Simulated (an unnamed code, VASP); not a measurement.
# PbO2 in VASP and in the unnamed code

```xyz
3
Lattice="0.0000 2.6598 2.6598 2.6598 0.0000 2.6598 2.6598 2.6598 0.0000" Properties=species:S:1:pos:R:3 pbc="T T T"
Pb    0.0000    0.0000    0.0000
O     1.3299    1.3299    1.3299
O     3.9898    3.9898    3.9898
```

Alike in both runs: functional r2SCAN; k mesh 6 × 6 × 6; occupations gaussian, width 0.1 eV; no spin polarisation.

The unnamed code relaxed the structure, and its values are those at the end. VASP's run is a single point on that final structure, the one shown.

|  | VASP | unnamed code |
| --- | --- | --- |
| version | VASP 6.6.1 | unnamed code |
| potentials or method | VASP PAW PBE potentials, release 64 (Pb_d, O_h) | scalar-relativistic, plane waves, PAW |
| plane-wave cutoff (eV) | 1480 | 500 |
| valence electrons in the cell | 26 | 26 |

```csv
,VASP,unnamed code,unnamed code less VASP
gap on the k mesh at the Fermi level (eV),none,none,-
pressure (GPa),0.7,-0.3,-0.97
```

VASP's potentials were made for PBE, not for r2SCAN. A gap of «none» marks a metal or a gap that the smearing closes. With one functional, cell and mesh, what is left measures potentials, basis and numerics.

Neither program's run includes spin-orbit coupling.

Cost of the runs:

|  | VASP | unnamed code |
| --- | --- | --- |
| wall time | not given | 7.5 s |
| run on | 1 core | 1 thread |
| processor | Intel Xeon 6975P-C (Granite Rapids) | Arm Neoverse V2 |
| launch command | `mpirun -np 1 vasp_std > vasp.out` | `dft run input.yaml --threads 1 --pin off --max-ram 2560MiB --backend cpu --events-out ev --progress --plain --runs-dir out` |

Each time is that of a single run on a host shared with other jobs, which can slow it. The unnamed code's time covers its whole relaxation, of 4 steps. The unnamed code was a development build. These times show the scale of the cost.
